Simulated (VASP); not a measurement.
**Co3Si2: single point with PBE**

Co3Si2:

```
Co Si
1.0
     3.77030    0.00000    0.00000
    -1.88515    3.26518    0.00000
     0.00000    0.00000    4.71367
Co Si
3 2
Direct
  0.00000 0.00000 0.00000
  0.33333 0.66667 0.67083
  0.66667 0.33333 0.32917
  0.33333 0.66667 0.18813
  0.66667 0.33333 0.81187
```

```yaml
Program: VASP 6.6.1
Task: single point
Functional: PBE
Potentials_or_basis: VASP PAW PBE potentials, release 64 (Co, Si)
Cutoff: 520 eV
k_mesh: 12 × 12 × 8
Occupations: gaussian, width 0.1 eV
Spin: no spin polarisation
```

```json
{
  "Pressure": "0.0 GPa",
  "Largest force": "0.005 eV/Å",
  "Band gap on the k mesh": "zero (an odd number of electrons rules out a gap without spin polarisation)"
}
```

Forces on the atoms (eV/Å):
```
Co   0.000  0.000  0.000
Co   0.000  0.000 -0.005
Co   0.000  0.000  0.005
Si   0.000  0.000 -0.002
Si   0.000  0.000  0.002
```

Stress tensor (GPa, compression positive):
```
 0.01  0.00  0.00
 0.00  0.01  0.00
 0.00  0.00 -0.10
```

Levels at points of the mesh, in eV from the Fermi level:
```
           k point  band 16  band 17  band 18  band 19  band 20  band 21
(0.00, 0.00, 0.00)    -0.50    -0.50    -0.10     3.23     3.57     3.57
(0.50, 0.00, 0.00)    -0.73    -0.68    -0.57     0.21     1.65     1.99
(0.00, 0.00, 0.50)     0.25     0.25     2.68     3.57     3.66     3.66
(0.50, 0.00, 0.50)    -0.89    -0.86    -0.35     0.80     1.53     2.82
```

It took 4.7 min on 1 thread of Intel Xeon 8259CL, on a shared host, peak memory 0.29 GiB.

Caveat: the run has no spin polarisation. Spin polarisation is off, so any magnetic state and its effect on volume and gap are missing.
